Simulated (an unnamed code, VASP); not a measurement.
**HfS2 in VASP and in the unnamed code**

```
Hf S
1.0
     3.61836    0.00000    0.00000
    -1.80918    3.13359    0.00000
     0.00000    0.00000   23.32183
Hf S
2 4
Cartesian
  0.0000 0.0000 5.9555
  -1.8092 3.1336 12.1564
  0.0000 2.0891 7.4109
  1.8092 1.0445 4.5000
  -1.8092 5.2226 13.6118
  0.0000 4.1781 10.7009
```

Alike in both runs: task single point; functional PBE; dispersion D3(BJ); k mesh 9 × 9 × 1; occupations gaussian, width 0.05 eV; no spin polarisation.

```csv
,VASP,unnamed code
version,VASP 6.6.1,unnamed code
potentials or method,"VASP PAW PBE potentials, release 64 (Hf_pv, S)","scalar-relativistic, plane waves, PAW"
plane-wave cutoff (eV),400,420
valence electrons in the cell,44,76
```

The unnamed code gave:

```
gap on the k mesh at the Fermi level (eV) : 1.18
least direct gap on the mesh (eV)         : 2.04
rms of the force components (eV/Å)        : 0.024
```

**Question.** Estimate VASP's values.

**Answer.** gap on the k mesh at the Fermi level (eV): 1.20; least direct gap on the mesh (eV): 2.06; rms of the force components (eV/Å): 0.029.

VASP's potentials hold 44 valence electrons a cell and the unnamed code's 76, so a difference there can come from the potentials and not from the codes.

Neither program's run includes spin-orbit coupling.

How long it took:

- unnamed code: 4.1 s of wall time on 1 thread of an AMD EPYC 9R45 (Zen 5), started by `dft run input.yaml --threads 1 --pin off --max-ram 3072MiB --backend cpu --events-out ev --progress --plain --runs-dir out`.

Each time is that of a single run on a host shared with other jobs, which can slow it. A time includes anything else that the run computed. The unnamed code was a development build.
